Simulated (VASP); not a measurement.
Input of a VASP 6.6.1 run:

The input POSCAR:

```
P
1.0
    3.2852070000      0.0000000000      0.0000000000
    0.0000000000      4.4326900000      0.0000000000
    0.0000000000      0.0000000000     18.0000000000
P
4
Direct
    0.0000000000      0.0824850000      0.5587670000
    0.5000000000      0.4175160000      0.5587670000
    0.0000000000      0.9175160000      0.4412330000
    0.5000000000      0.5824850000      0.4412330000
```

Contents of INCAR.step1:

```
ALGO = Normal
EDIFF = 1E-5
ENCUT = 440
GGA = PE
GGA_COMPAT = False
ISMEAR = -1
LASPH = True
LCHARG = False
LREAL = False
LWAVE = True
NBANDS = 18
NELM = 120
NELMDL = -8
PREC = Accurate
SIGMA = 0.05
```

INCAR.step2

```
ALGO = Normal
EDIFF = 1E-6
ENCUT = 440
GGA_COMPAT = False
ISIF = 2
ISMEAR = -1
ISTART = 1
LASPH = True
LCHARG = True
LELF = True
LMIXTAU = True
LREAL = False
LVHAR = True
LWAVE = False
METAGGA = R2SCAN
NBANDS = 18
NELM = 120
PREC = Accurate
SIGMA = 0.05
```

The input KPOINTS:

```
k-points
0
Gamma
  9 9 1
```

Potentials or basis: VASP PAW PBE potentials, release 64 (P).

Command:

```sh
$ cat potpaw_PBE.64/P/POTCAR > POTCAR
$ cp INCAR.step1 INCAR
$ mpirun -np 1 vasp_std > vasp.out
$ cp INCAR.step2 INCAR
$ mpirun -np 1 vasp_std > vasp.out
```

Problem. Estimate the largest force.

Solution. 0.331 eV/Å.

Problem. Estimate the band gap on the k mesh.

Solution. 0.93 eV.

Forces on the atoms (eV/Å):
```
P    0.000  0.325 -0.063
P    0.000 -0.325 -0.063
P    0.000 -0.325  0.063
P    0.000  0.325  0.063
```

Caveat: there is no dipole correction, which matters where the two faces differ; the PAW data sets were made with another functional, which shifts forces and pressure a little.

Timing: the r2SCAN single point behind this (4 atoms in its input) took 3.2 min on one MPI rank of Intel Xeon 8481C. The host was shared with other jobs, which can slow a run.
